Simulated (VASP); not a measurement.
# LiBe (P-3m1) in VASP: relaxation of cell and atoms with PBE

Aim: the relaxation of cell and atoms of LiBe with PBE.

All numbers are computed with VASP 6.6.1; they aren't measurements. Logs are shortened: lines on timing, memory, paths and dates and some standing lists are left out, and cuts for length are marked.

**1. The cell of the first run**

It takes space group P-3m1 (No. 164, trigonal). Conventional cell: a = 2.451 Å, b = 2.451 Å, c = 8.666 Å, α = 90.00°, β = 90.00°, γ = 120.00°. Within 3.2 Å of Li (site symmetry 3m) lie 9 Li at 2.45 to 2.92 Å and 3 Be at 2.59 Å. Be (site symmetry 3m) has 9 Be at 2.27 to 2.45 Å and 3 Li at 2.59 Å within 3.0 Å.

The cell was generated, and may not be a known phase.

**2. Relaxation of cell and atoms, PBE**

INCAR

```
SYSTEM = LiBe
PREC     = Accurate       ! precision mode
ENCUT    = 750            ! plane-wave cutoff, eV
EDIFF    = 1E-7           ! SCF threshold, eV
ISMEAR   = 0              ! smearing method
SIGMA    = 0.1            ! smearing width, eV
LREAL    = .FALSE.        ! projectors in reciprocal space
LASPH    = .TRUE.         ! aspherical terms in the spheres
NELM     = 120            ! most SCF steps
ALGO     = Normal         ! electronic algorithm
ISIF     = 3              ! what is computed and relaxed
LWAVE    = .FALSE.        ! write WAVECAR
LCHARG   = .FALSE.        ! write CHGCAR
GGA      = PE             ! functional
IBRION   = 2              ! ionic algorithm
NSW      = 90             ! ionic steps
EDIFFG   = -0.04          ! ionic threshold
GGA_COMPAT= .FALSE.      
NELMIN   = 4
```

KPOINTS

```
Automatic mesh
0
G
  12 12 2
  0 0 0
```

POSCAR

```
LiBe
1.0
    2.4510365484      0.0000000000      0.0000000000
   -1.2255182742      2.1226599165      0.0000000000
    0.0000000000      0.0000000000      8.6662321655
Li Be
2 2
Direct
    0.3333333333      0.6666666667      0.8523111654
    0.6666666667      0.3333333333      0.1476888346
    0.3333333333      0.6666666667      0.3979453481
    0.6666666667      0.3333333333      0.6020546519
```

Potentials or basis: VASP PAW PBE potentials, release 64 (Li_sv, Be).

On the command line:

```console
> cat potpaw_PBE.64/Li_sv/POTCAR potpaw_PBE.64/Be/POTCAR > POTCAR
> mpirun -np 1 vasp_std > vasp.out
```

OUTCAR:

```text
SYSTEM = LiBe
   PREC = Accurate
   ENCUT = 750
   EDIFF = 1E-7
   ISMEAR = 0
   LREAL = .FALSE.
   LASPH = .TRUE.
   NELM = 120
   ISIF = 3
   GGA = PE
   IBRION = 2
   NSW = 90
   EDIFFG = -0.04
   NELMIN = 4

 ion  position               nearest neighbor table
   1  0.333  0.667  0.852-
   2  0.667  0.333  0.148-
   3  0.333  0.667  0.398-   4 2.27   4 2.27   4 2.27
   4  0.667  0.333  0.602-   3 2.27   3 2.27   3 2.27

  LATTYP: Found a hexagonal cell.
 ALAT       =     2.4510365484
 C/A-ratio  =     3.5357417135

  Lattice vectors:

 A1 = (   2.4510365484,   0.0000000000,   0.0000000000)
 A2 = (  -1.2255182742,   2.1226599165,   0.0000000000)
 A3 = (   0.0000000000,   0.0000000000,   8.6662321655)

Analysis of symmetry for initial positions (statically):
=====================================================================
 Subroutine PRICEL returns:
 Original cell was already a primitive cell.

 Routine SETGRP: Setting up the symmetry group for a
 hexagonal supercell.

 Subroutine GETGRP returns: Found 12 space group operations
 (whereof 12 operations were pure point group operations)
 out of a pool of 24 trial point group operations.

The static configuration has the point symmetry D_3d.

Analysis of symmetry for dynamics (positions and initial velocities):
=====================================================================
 Subroutine PRICEL returns:
 Original cell was already a primitive cell.

 Routine SETGRP: Setting up the symmetry group for a
 hexagonal supercell.

 Subroutine GETGRP returns: Found 12 space group operations
 (whereof 12 operations were pure point group operations)
 out of a pool of 24 trial point group operations.

The dynamic configuration has the point symmetry D_3d.

 Subroutine INISYM returns: Found 12 space group operations
 (whereof 12 operations are pure point group operations),
 and found     1 'primitive' translations

----------------------------------------------------------------------------------------

                                     Primitive cell

  volume of cell :      45.0880

  direct lattice vectors                    reciprocal lattice vectors
     2.451036548  0.000000000  0.000000000     0.407990652  0.235553513  0.000000000
    -1.225518274  2.122659916  0.000000000     0.000000000  0.471107026  0.000000000
     0.000000000  0.000000000  8.666232166     0.000000000  0.000000000  0.115390400

  length of vectors
     2.451036548  2.451036548  8.666232166     0.471107026  0.471107026  0.115390400

  position of ions in fractional coordinates (direct lattice)
     0.333333333  0.666666667  0.852311165
     0.666666667  0.333333333  0.147688835
     0.333333333  0.666666667  0.397945348
     0.666666667  0.333333333  0.602054652

  ion indices of the primitive-cell ions
   primitive index   ion index
                 1           1
                 2           2
                 3           3
                 4           4

----------------------------------------------------------------------------------------

 KPOINTS: Automatic mesh

Automatic generation of k-mesh.
 Grid dimensions read from file:
 generate k-points for:   12   12    2

 Generating k-lattice:

  Cartesian coordinates                     Fractional coordinates (reciprocal lattice)
     0.033999221  0.019629459  0.000000000     0.083333333 -0.000000000  0.000000000
     0.000000000  0.039258919  0.000000000     0.000000000  0.083333333  0.000000000
     0.000000000  0.000000000  0.057695200     0.000000000  0.000000000  0.500000000

  Length of vectors
     0.039258919  0.039258919  0.057695200

  Shift w.r.t. Gamma in fractional coordinates (k-lattice)
     0.000000000  0.000000000  0.000000000

 Subroutine IBZKPT returns following result:
 ===========================================

 Found     38 irreducible k-points:

 Following reciprocal coordinates:
            Coordinates               Weight
  0.000000  0.000000  0.000000      1.000000
  0.083333 -0.000000  0.000000      6.000000
  0.166667 -0.000000  0.000000      6.000000
  0.250000 -0.000000  0.000000      6.000000
  0.333333 -0.000000  0.000000      6.000000
  0.416667 -0.000000  0.000000      6.000000
[... 16 lines left out ...]
  0.250000 -0.000000  0.500000      6.000000
  0.333333 -0.000000  0.500000      6.000000
 [... further k-points ...]
   k-points           NKPTS =     38   k-points in BZ     NKDIM =     38   number of bands    NBANDS=      9
   number of dos      NEDOS =    301   number of ions     NIONS =      4
   total plane-waves  NPLWV =  46080
   dimension x,y,z NGX =    24 NGY =   24 NGZ =   80
   dimension x,y,z NGXF=    48 NGYF=   48 NGZF=  160
   ions per type =               2   2
   NGX,Y,Z   is equivalent  to a cutoff of  16.28, 16.28, 15.35 a.u.
   NGXF,Y,Z  is equivalent  to a cutoff of  32.56, 32.56, 30.69 a.u.
 SYSTEM =  LiBe
   PREC   = accura    normal or accurate (medium, high low for compatibility)
   ISTART =      0    job   : 0-new  1-cont  2-samecut
   ICHARG =      2    charge: 1-file 2-atom 10-const
   ISPIN  =      1    spin polarized calculation?
   LNONCOLLINEAR =      F non collinear calculations
   LSORBIT =      F    spin-orbit coupling
   LASPH  =      T    aspherical Exc in radial PAW
   ENCUT  =  750.0 eV  55.12 Ry    7.42 a.u.   5.47  5.47 19.35*2*pi/ulx,y,z
   NELM   =    120;   NELMIN=  4; NELMDL= -5     # of ELM steps
   EDIFF  = 0.1E-06   stopping-criterion for ELM
   LREAL  =      F    real-space projection
   EDIFFG = -.4E-01   stopping-criterion for IOM
   NSW    =     90    number of steps for IOM
   IBRION =      2    ionic relax: 0-MD 1-quasi-New 2-CG
   NFREE  =      1    steps in history (QN), initial steepest desc. (CG)
   ISIF   =      3    stress and relaxation
   ISYM   =      2    0-nonsym 1-usesym 2-fastsym
   POTIM  = 0.5000    time-step for ionic-motion
   TEBEG  =    0.0;   TEEND  =   0.0 temperature during run
   PSTRESS=    0.0 pullay stress
   NELECT =      10.0000    total number of electrons
   NUPDOWN=      -1.0000    fix difference up-down
   EMIN   =  10.00;   EMAX   =-10.00  energy-range for DOS
   EFERMI =   0.00;   METHOD = LEGACY
   ISMEAR =     0;   SIGMA  =   0.10  broadening in eV -4-tet -1-fermi 0-gaus
   EFERMI_NEDOS =   21; number of points for ismear=-14 and -15
   IALGO  =     38    algorithm
   IMIX   =      4    mixing-type and parameters
     AMIX     =   0.40;   BMIX     =  1.00
     AMIX_MAG =   1.60;   BMIX_MAG =  1.00
  volume/ion in A,a.u.               =      11.27        76.07
  Fermi-wavevector in a.u.,A,eV,Ry     =   0.990957  1.872637 13.360854  0.981995
  Thomas-Fermi vector in A             =   2.122664
   LORBIT       =      0    0 simple, 1 ext, 2 COOP (PROOUT), +10 PAW based schemes
   GGA     = PE    functional components
   LHFCALC =     F    Hartree Fock is set to
   AEXX    =    0.0000 exact exchange contribution
   IVDW    =     0    specifies the selected vdW correction
   LEPSILON=     F    determine dielectric tensor
   LRPA    =     F    only Hartree local field effects (RPA)
 conjugate gradient relaxation of ions
 non-spin polarized calculation
 Gauss-broadening in eV      SIGMA  =   0.10
  energy-cutoff  :      750.00
  volume of cell :       45.09
 maximum number of plane-waves:      2162
 NGX is ok and might be reduce to    24

--------------------------------------- Ionic step        1  -------------------------------------------

 number of electron      10.0000000 magnetization

 Free energy of the ion-electron system (eV)
  ---------------------------------------------------
  ext. energy  EPLUGINS =         0.00000000
  ---------------------------------------------------
  free energy    TOTEN  =       -10.38223028 eV

  energy without entropy =      -10.37413044  energy(sigma->0) =      -10.37818036

------------------------ aborting loop because EDIFF is reached ----------------------------------------

  FORCE on cell =-STRESS in cart. coord.  units (eV):
  Direction    XX          YY          ZZ          XY          YZ          ZX
  --------------------------------------------------------------------------------------
  -------------------------------------------------------------------------------------
  Total       -0.0088860     -0.0088860     -0.1413735      0.0000000      0.0000000     -0.0000000
  in kB       -0.3157592     -0.3157592     -5.0236365      0.0000000      0.0000000     -0.0000000
  external PRESSURE =      -1.8850516 kB  Pullay stress =       0.0000000 kB
[... 99 lines left out ...]
  energy  without entropy=      -10.3749756356  energy(sigma->0) =      -10.37918603

--------------------------------------- Ionic step        4  -------------------------------------------

 number of electron      10.0000000 magnetization

 Free energy of the ion-electron system (eV)
  ---------------------------------------------------
  ext. energy  EPLUGINS =         0.00000000
  ---------------------------------------------------
  free energy    TOTEN  =       -10.38373678 eV

  energy without entropy =      -10.37519456  energy(sigma->0) =      -10.37946567

 E-fermi :   3.4871     XC(G=0):  -9.0196

 val. band max:        3.3521284656   @ k =   0.4167  -0.0000   0.5000
 cond. band min:       3.4956813547   @ k =   0.2500   0.1667   0.5000
 fundamental gap:      0.1435528891
 Fermi energy:         3.4870792551

 k-point     1 :       0.0000    0.0000    0.0000
  band No.  band energies     occupation
      1     -42.6932      2.00000
      2     -42.6746      2.00000
      3      -5.3059      2.00000
      4      -2.2286      2.00000
      5      -0.4258      2.00000
      6       1.2566      2.00000
      7       6.0164      0.00000
      8      11.8868      0.00000
      9      12.0070      0.00000
[... 265 lines left out ...]
 k-point    24 :       0.3333   -0.0000    0.5000
  band No.  band energies     occupation
      1     -42.5959      2.00000
      2     -42.5858      2.00000
      3      -2.4801      2.00000
      4       0.3424      2.00000
      5       2.9798      2.00000
      6       3.0292      2.00000
      7       6.8894      0.00000
      8       8.5009      0.00000
      9      10.5620      0.00000

 [... further k-points ...]

------------------------ aborting loop because EDIFF is reached ----------------------------------------

  FORCE on cell =-STRESS in cart. coord.  units (eV):
  Direction    XX          YY          ZZ          XY          YZ          ZX
  --------------------------------------------------------------------------------------
  -------------------------------------------------------------------------------------
  Total        0.0046856      0.0046856      0.0382886      0.0000000      0.0000000     -0.0000000
  in kB        0.1671705      0.1671705      1.3660420      0.0000000      0.0000000     -0.0000000
  external PRESSURE =       0.5667943 kB  Pullay stress =       0.0000000 kB
[... 19 lines left out ...]
  FREE ENERGIE OF THE ION-ELECTRON SYSTEM (eV)
  ---------------------------------------------------
  free  energy   TOTEN  =       -10.3837367770 eV

  energy  without entropy=      -10.3751945619  energy(sigma->0) =      -10.37946567

 reached required accuracy - stopping structural energy minimisation
```

Run time: 2 min. Hardware: 1 thread of Intel Xeon (Emerald Rapids), shared host; peak memory 0.21 GiB.

Results:

```yaml
Free_energy: -10.3837 eV
Relaxed_volume: 11.23 Å³/atom
Relaxed_cell: a = 2.451 Å, b = 2.451 Å, c = 8.633 Å, α = 90.00°, β = 90.00°, γ = 120.00°
Space_group_after_relaxing_to_0.1_Å: P-3m1 (No. 164)
Energy_gained_by_relaxing: 0.4 meV/atom
Ionic_steps: 4
Pressure_after_relaxing: 0.1 GPa
Largest_force_after_relaxing: 0.026 eV/Å
Band_gap_on_the_k_mesh: zero (bands 5 and 6 overlap by 4.05 eV)
```

Forces in eV/Å, atoms in the order of the input:
```
Li   0.000  0.000  0.026
Li   0.000  0.000 -0.026
Be   0.000  0.000 -0.025
Be   0.000  0.000  0.025
```

The path:
| step | energy change (eV) | largest force (eV/Å) | pressure (GPa) | volume (Å³) |
| --- | --- | --- | --- | --- |
| 1 | 0.0000 | 0.0670 | -0.19 | 45.09 |
| 2 | -0.0007 | 0.0569 | -0.06 | 45.00 |
| 3 | -0.0012 | 0.0411 | 0.13 | 44.87 |
| 4 | -0.0015 | 0.0259 | 0.06 | 44.91 |

Final structure:
```
CELL_PARAMETERS angstrom
2.45088 0.00000 0.00000
-1.22544 2.12252 0.00000
0.00000 0.00000 8.63262
ATOMIC_POSITIONS crystal
Li 0.33333 0.66667 0.85374
Li 0.66667 0.33333 0.14626
Be 0.33333 0.66667 0.39859
Be 0.66667 0.33333 0.60141
```

Levels at points of the mesh, in eV from the Fermi level:
```csv
k point,band 1,band 2,band 3,band 4,band 5,band 6,band 7,band 8,band 9
"(0.00, 0.00, 0.00)",-46.18,-46.16,-8.79,-5.72,-3.91,-2.23,2.53,8.40,8.52
"(0.50, 0.00, 0.00)",-46.05,-46.04,-3.15,-2.13,0.06,0.24,3.37,3.62,4.96
"(0.00, 0.00, 0.50)",-46.18,-46.16,-8.79,-5.78,-3.26,-3.05,4.38,4.54,12.46
"(0.50, 0.00, 0.50)",-46.05,-46.04,-3.15,-2.13,-0.19,0.55,3.41,3.79,4.56
```

Caveat: the k points lie up to 0.36 Å⁻¹ apart in the final cell, too coarse for converged energies and pressures of a metal.

The gap in the log of VASP goes by the Fermi energy; the results here count the filled bands.